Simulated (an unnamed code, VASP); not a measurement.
Two plane-wave programs on BeTe

```
Be Te
1.0
     0.07868    2.82245    2.82245
     2.82245    0.07868    2.82245
     2.82245    2.82245    0.07868
Be Te
1 1
Direct
  0.00168 0.00168 0.00168
  0.24832 0.24832 0.24832
```

Change from the starting cell: epitaxial_111 strain -3.0%.

Alike in both runs: task single point; functional r2SCAN; k mesh 8 × 8 × 8; no spin polarisation.

|  | VASP | unnamed code |
| --- | --- | --- |
| version | VASP 6.6.1 | unnamed code |
| potentials or method | VASP PAW PBE potentials, release 64 (Be, Te) | plane waves, PAW |
| plane-wave cutoff (eV) | 520 | 500 |
| occupations | gaussian, width 0.01 eV | fixed |
| valence electrons in the cell | 8 | 18 |

The unnamed code gave:

| Quantity | Value |
| --- | --- |
| gap on the k mesh at the Fermi level (eV) | 2.06 |
| pressure (GPa) | 3.3 |
| traceless stress, the component that is largest in VASP (GPa) | -1.63 |

Q: Estimate VASP's values.

A: gap on the k mesh at the Fermi level (eV): 2.05; pressure (GPa): 3.5; traceless stress, the component that is largest in VASP (GPa): -1.64.

VASP's potentials were made for PBE, not for r2SCAN. VASP's potentials hold 8 valence electrons a cell and the unnamed code's 18, so a difference there can come from the potentials and not from the codes.

Spin-orbit coupling is off throughout.

Cost of the runs:

- unnamed code: 3.7 s of wall time on 2 threads of an AMD EPYC 7R13 (Zen 3), started by `dft run input.yaml --threads 2 --pin off --max-ram 18432MiB --backend cpu --events-out ev --progress --plain --runs-dir out`.

Each time is that of a single run on a host shared with other jobs, which can slow it. A run may also have computed things that aren't shown. The unnamed code was a development build.
